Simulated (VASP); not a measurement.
Here is a VASP 6.6.1 calculation.

The input INCAR:

```
SYSTEM = AlGa3N4
  ALGO = Normal
  EDIFF = 1E-6
  ENCUT = 1330
  GGA_COMPAT = .False.
  ISIF = 2
  ISMEAR = 0
  LASPH = .True.
  LCHARG = .False.
  LREAL = .False.
  LWAVE = .False.
  NBANDS = 41
  NELM = 120
  PREC = Accurate
  SIGMA = 0.05
```

File KPOINTS:

```
k-points
0
Gamma
  6 6 6
  0 0 0
```

Contents of POSCAR:

```
AlGa3N4
1.0
    4.6145014106      0.2878655087      0.2878655087
    0.2878655087      4.6145014106      0.2878655087
    0.2878655087      0.2878655087      4.6145014106
Al Ga N
1 3 4
Direct
    0.0000000000      0.0000000000      0.0000000000
    0.5000000000      0.5000000000      0.0000000000
    0.5000000000      0.0000000000      0.5000000000
    0.0000000000      0.5000000000      0.5000000000
    0.7548078379      0.7548078379      0.2451921621
    0.7548078379      0.2451921621      0.7548078379
    0.2451921621      0.7548078379      0.7548078379
    0.2451921621      0.2451921621      0.2451921621
```

Potentials or basis: VASP PAW LDA potentials, release 64 (Al, Ga_d, N_h).

The run is started by

```sh
$ cat potpaw_LDA.64/Al/POTCAR potpaw_LDA.64/Ga_d/POTCAR potpaw_LDA.64/N_h/POTCAR > POTCAR
$ mpirun -np 1 vasp_std > vasp.out
```

Question: What does it give for the band gap on the k mesh?

Answer: 0.66 eV.

Question: Estimate the pressure.

Answer: -10.9 GPa.

Stress tensor (GPa, compression positive):
```
-10.85 -15.70 -15.70
-15.70 -10.85 -15.70
-15.70 -15.70 -10.85
```

Caveat: the cell stands under tension; semilocal functionals underestimate gaps, and a narrow one can read as zero.

The LDA single point behind this (8 atoms in its input) took 8 min (wall time) on one MPI rank of Intel Xeon Platinum 8259CL (Skylake/Cascade Lake). The host was shared with other jobs.
